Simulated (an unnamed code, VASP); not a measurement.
## ZnSe in VASP and in the unnamed code

POSCAR

```
ZnSe
1.0
    4.0648976464      0.0000000000      0.0000000000
   -2.0324488232      3.5203046256      0.0000000000
    0.0000000000      0.0000000000     28.0000000000
Zn Se
1 1
Direct
    0.3333333333      0.6666666667      0.5046207176
    0.6666666667      0.3333333333      0.4953792824
```

Contents of INCAR.step1:

```
PREC = Accurate
ENCUT = 440
ISMEAR = 0
SIGMA = 0.02
LREAL = False
LASPH = True
NELM = 120
LDIPOL = True
IDIPOL = 3
DIPOL = 0.5 0.5 0.500
NBANDS = 16
GGA = PE
ALGO = Normal
EDIFF = 1E-5
LWAVE = True
LCHARG = False
GGA_COMPAT = False
NELMDL = -8
```

The input INCAR.step2:

```
PREC = Accurate
ENCUT = 440
EDIFF = 1E-6
ISMEAR = 0
SIGMA = 0.02
LREAL = False
LASPH = True
NELM = 120
ALGO = Normal
ISIF = 2
LWAVE = False
LCHARG = True
LDIPOL = True
IDIPOL = 3
DIPOL = 0.5 0.5 0.500
METAGGA = R2SCAN
LMIXTAU = True
LELF = True
LVHAR = True
LVACPOTAV = True
NBANDS = 16
ISTART = 1
GGA_COMPAT = False
```

KPOINTS

```
Automatic mesh
0
Gamma
  9 9 1
```

Input for the unnamed code:

```yaml
crystal:
  lattice:
    - [4.0648976464, 0.0, 0.0]
    - [-2.0324488232, 3.5203046256, 0.0]
    - [0.0, 0.0, 28.0]
  atoms:
    - { symbol: Zn, position: [0.3333333333, 0.6666666667, 0.5046207176] }
    - { symbol: Se, position: [0.6666666667, 0.3333333333, 0.4953792824] }
  periodic: [true, true, false]
basis:
  ecutwfc: 500
kpoints:
  mp_grid: { grid: [9, 9, 1] }
  band_path:
    path:
      - [0, 0, 0]
      - [0.5, 0, 0]
      - [0.333333333333, 0.333333333333, 0]
      - [0, 0, 0]
    npoints: 8
hamiltonian:
  xc: r2scan
scf:
  occupations: { method: gaussian, width: 0.02 }
output:
  forces: true
  stress: true
  eigenvalues: true
  populations: true
```

Alike in both runs: task single point; functional r2SCAN; k mesh 9 × 9 × 1; occupations gaussian, width 0.02 eV; no spin polarisation.

|  | VASP | unnamed code |
| --- | --- | --- |
| version | VASP 6.6.1 | unnamed code |
| potentials or method | VASP PAW PBE potentials, release 64 (Zn, Se), cutoff 440 eV | scalar-relativistic, plane waves, PAW |
| valence electrons in the cell | 18 | 28 |

|  | VASP | unnamed code | unnamed code less VASP |
| --- | --- | --- | --- |
| gap on the k mesh at the Fermi level (eV) | 2.44 | 2.44 | -0.006 |
| least direct gap on the mesh (eV) | 2.44 | 2.44 | -0.006 |
| rms of the force components (eV/Å) | 0.063 | 0.055 | -0.0079 |

VASP's potentials were made for PBE, not for r2SCAN. Atom by atom the forces differ by 0.008 eV/Å (rms over components). The functional is the same, so the differences come from potentials, cutoffs and numerics. VASP's potentials hold 18 valence electrons a cell and the unnamed code's 28, so a difference there can come from the potentials and not from the codes.
